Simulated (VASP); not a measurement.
Y2F3, 5 atoms in the cell. It takes space group P6/mmm (No. 191, hexagonal). Conventional cell: a = 3.897 Å, b = 3.897 Å, c = 11.193 Å, α = 90.00°, β = 90.00°, γ = 120.00°. Within 2.6 Å of Y (site symmetry 6mm) lie 2 F at 1.94 to 2.22 Å. F (site symmetry 6mm) has 1 Y at 1.94 Å within 2.6 Å. Within 2.9 Å of F (site symmetry 6/mmm) lie 2 Y at 2.22 Å. The cell was generated, and may not be a known phase.

| Property | Result |
| --- | --- |
| Program | VASP 6.6.1 |
| Task | single point |
| Functional | PBE |
| Potentials or basis | VASP PAW PBE potentials, release 64 (Y_sv, F) |
| Cutoff | 600 eV |
| k mesh | 5 × 5 × 2 |
| Occupations | gaussian, width 0.2 eV |
| Spin | no spin polarisation |
| Dipole correction | no |
| Further INCAR settings | ALGO = Normal; EDIFF = 1e-06; NBANDS = 30 |

Potentials or basis: VASP PAW PBE potentials, release 64 (Y_sv, F).

Launch:

```console
$ cat potpaw_PBE.64/Y_sv/POTCAR potpaw_PBE.64/F/POTCAR > POTCAR
$ mpirun -np 1 vasp_std > vasp.out
```

Hardware: 1 thread of Intel(R) Xeon(R) Processor (Emerald Rapids) (shared host).

Task: How long does it take, and how much memory?

Result: Wall time 84 s on 1 thread of Intel(R) Xeon(R) Processor (Emerald Rapids), on a shared host, peak memory 0.31 GiB. Counts: scf iterations 15, k points 10.
